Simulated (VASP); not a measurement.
Cs3Hg:

```
CELL_PARAMETERS angstrom
6.78354 0.00000 0.00000
0.00000 6.78354 0.00000
0.00000 0.00000 6.78354
ATOMIC_POSITIONS crystal
Cs 0.00000 0.50000 0.50000
Cs 0.50000 0.00000 0.50000
Cs 0.50000 0.50000 0.00000
Hg 0.00000 0.00000 0.00000
```

```yaml
Program: VASP 6.6.1
Task: relaxation of cell and atoms
Functional: LDA
Potentials_or_basis: VASP PAW LDA potentials, release 64 (Cs_sv, Hg)
Cutoff: 500 eV
k_mesh: 3 × 3 × 3
Occupations: methfessel-paxton, width 0.1 eV
Spin: no spin polarisation
```

At the start: pressure -0.7 GPa; volume 78.04 Å³/atom.

Problem. Where does the relaxation end?

Solution. Over 7 steps the energy falls by 67.9 meV/atom and the volume is 53.33 Å³/atom (-31.7 %); space group Pm-3m (No. 221, to 0.1 Å) before and after.

Step by step:
```csv
step,energy change (eV),largest force (eV/Å),pressure (GPa),volume (Å³)
1,0.0000,0.0000,-0.71,312.15
2,-0.0675,0.0000,-0.70,296.79
3,-0.2232,0.0000,-0.38,253.75
4,-0.1684,0.0000,1.27,180.57
5,-0.2620,0.0000,-0.17,230.56
6,-0.2713,0.0000,-0.05,217.48
7,-0.2718,0.0000,0.01,213.33
```

Final structure:
```
CELL_PARAMETERS angstrom
5.97518 0.00000 0.00000
0.00000 5.97518 0.00000
0.00000 0.00000 5.97518
ATOMIC_POSITIONS crystal
Cs 0.00000 0.50000 0.50000
Cs 0.50000 0.00000 0.50000
Cs 0.50000 0.50000 0.00000
Hg 0.00000 0.00000 0.00000
```

Caveat: the volume moved by over 15 % at a fixed basis, so the end points are rough.

Cost: the LDA cell relaxation behind this (4 atoms in its input) took 2 min on one MPI rank of Intel Xeon (Emerald Rapids). The command was `mpirun -np 1 vasp_std > vasp.out`. The host was shared with other jobs.
